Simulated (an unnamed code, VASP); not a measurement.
# Two plane-wave programs on ScAl3N4

```
Sc Al N
1.0
     4.83225   -2.78990    0.00000
    -3.22150    0.00000   -5.06150
     3.22150    5.57980    0.00000
Sc Al N
2 6 8
Direct
  0.33333 0.00000 0.00000
  0.91667 0.50000 0.12500
  0.83333 0.00000 0.25000
  0.33333 0.00000 0.50000
  0.83333 0.00000 0.75000
  0.41667 0.50000 0.37500
  0.91667 0.50000 0.62500
  0.41667 0.50000 0.87500
  0.58333 0.50000 0.12500
  0.08333 0.50000 0.37500
  0.58333 0.50000 0.62500
  0.08333 0.50000 0.87500
  0.66667 0.00000 0.00000
  0.16667 0.00000 0.25000
  0.66667 0.00000 0.50000
  0.16667 0.00000 0.75000
```

Alike in both runs: task single point; functional PBEsol; k mesh 4 × 4 × 4; occupations gaussian, width 0.1 eV; no spin polarisation.

|  | VASP | unnamed code |
| --- | --- | --- |
| version | VASP 6.6.1 | unnamed code |
| potentials or method | VASP PAW PBE potentials, release 64 (Sc_sv, Al, N) | scalar-relativistic, plane waves, PAW |
| plane-wave cutoff (eV) | 600 | 420 |
| valence electrons in the cell | 80 | 80 |

The unnamed code gave:

```
gap on the k mesh at the Fermi level (eV) : 2.22
least direct gap on the mesh (eV)         : 2.22
pressure (GPa)                            : 7.5
rms of the force components (eV/Å)        : 1.492
```

**Question.** Which values does VASP return?

**Answer.** gap on the k mesh at the Fermi level (eV): 2.22; least direct gap on the mesh (eV): 2.22; pressure (GPa): 7.9; rms of the force components (eV/Å): 1.534.

VASP's potentials were made for PBE, not for PBEsol, and the unnamed code warns of the same on its side. With one functional, cell and mesh, what is left measures potentials, basis and numerics.

Run times:

|  | VASP | unnamed code |
| --- | --- | --- |
| wall time | not given | 2 s |
| run on | 1 core | 8 threads |
| processor | virtual AMD Turin | Intel Xeon 6975P-C (Granite Rapids) |
| launch command | `mpirun -np 1 vasp_std > vasp.out` | `dft run input.yaml --threads 8 --pin off --max-ram 24576MiB --backend cpu --events-out ev --progress --plain --runs-dir out` |

Each time is that of a single run on a host shared with other jobs, which can slow it. A time includes anything else that the run computed. The unnamed code was a development build. These times show the scale of the cost.
